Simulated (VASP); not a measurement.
The system is PbO.

```
Pb O
1.0
     0.00000    2.79878    2.75372
     2.79878    0.00000    2.75372
     2.79878    2.79878    0.00000
Pb O
1 1
Direct
  0.00000 0.00000 0.00000
  0.25000 0.25000 0.25000
```

This cell differs from its parent crystal: uniaxial z strain -1.6%.

Base run:

| Item | Value |
| --- | --- |
| Program | VASP 6.6.1 |
| Functional | r2SCAN |
| Potentials or basis | VASP PAW PBE potentials, release 64 (Pb_d, O) |
| Cutoff | 660 eV |
| k mesh | 8 × 8 × 8 |
| Occupations | gaussian, width 0.01 eV |
| Spin | no spin polarisation |

Its results: band gap on the k mesh 0.54 eV (least direct gap 0.73 eV); pressure 1.4 GPa.

Question: The run is repeated on the same cell with these changes: functional from r2SCAN to PBE; cutoff from 660 eV to 600 eV; occupations from gaussian, width 0.01 eV to fermi-dirac, width 0.02 eV. What comes out?

Answer: Band gap on the k mesh 0.37 eV (least direct gap 0.55 eV); pressure 3.6 GPa.

Caveats: the structure was generated, so it needn't be the stable form of PbO; spin-orbit coupling is left out, which moves the levels of the heavy elements; the PAW data sets were made with another functional, which shifts forces and pressure a little (at least some runs); the cell stands under pressure (at least some runs).

A k mesh can miss the band edges.

Wall-clock times with 2 atoms in the input: PBE single point, 57 s on one MPI rank of AMD EPYC 7R13 (Zen 3); r2SCAN single point, 1.7 min on one MPI rank of Intel Xeon 8481C. Launch command: `mpirun -np 1 vasp_std > vasp.out`. Each time covers all that its run computed. The hosts were shared with other jobs.
